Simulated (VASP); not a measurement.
# Si4W: single point with PBE

The system is Si4W.

```
CELL_PARAMETERS angstrom
-3.63223 3.63223 3.17627
3.63223 -3.63223 3.17627
3.63223 3.63223 -3.17627
ATOMIC_POSITIONS crystal
Si 0.03410 0.86338 0.17072
Si 0.05734 0.38662 0.67072
Si 0.61338 0.94266 0.32928
Si 0.69266 0.86338 0.82928
Si 0.13662 0.30734 0.17072
Si 0.71590 0.38662 0.32928
Si 0.61338 0.28410 0.67072
Si 0.13662 0.96590 0.82928
W 0.50000 0.50000 0.00000
W 0.25000 0.75000 0.50000
```

The cell was generated, and may not be a known phase.

| Quantity | Value |
| --- | --- |
| Program | VASP 6.6.1 |
| Task | single point |
| Functional | PBE |
| Potentials or basis | VASP PAW PBE potentials, release 64 (Si, W_sv) |
| Cutoff | 500 eV |
| k mesh | 3 × 3 × 3 |
| Occupations | gaussian, width 0.2 eV |
| Spin | no spin polarisation |

- Pressure: -0.1 GPa
- Largest force: 0.021 eV/Å
- Band gap on the k mesh: zero (bands 30 and 31 overlap by 0.17 eV)

Forces in eV/Å, atoms in the order of the input:
```
Si   0.000 -0.013  0.017
Si   0.000 -0.013 -0.017
Si   0.013  0.000  0.017
Si   0.000  0.013  0.017
Si  -0.013  0.000 -0.017
Si   0.000  0.013 -0.017
Si  -0.013  0.000  0.017
Si   0.013  0.000 -0.017
W    0.000  0.000  0.000
W    0.000  0.000  0.000
```

Levels at points of the mesh, in eV from the Fermi level:
| k point | band 26 | band 27 | band 28 | band 29 | band 30 | band 31 | band 32 | band 33 | band 34 | band 35 |
| --- | --- | --- | --- | --- | --- | --- | --- | --- | --- | --- |
| (0.00, 0.00, 0.00) | -1.51 | -1.05 | 0.09 | 0.09 | 0.14 | 1.38 | 1.38 | 1.47 | 1.74 | 2.06 |

It took 62 s on 1 thread of Intel Xeon 8481C, with other jobs on the host, peak memory 0.32 GiB.

Caveat: the k points lie up to 0.44 Å⁻¹ apart; spin-orbit coupling is left out, which moves the levels of the heavy elements.
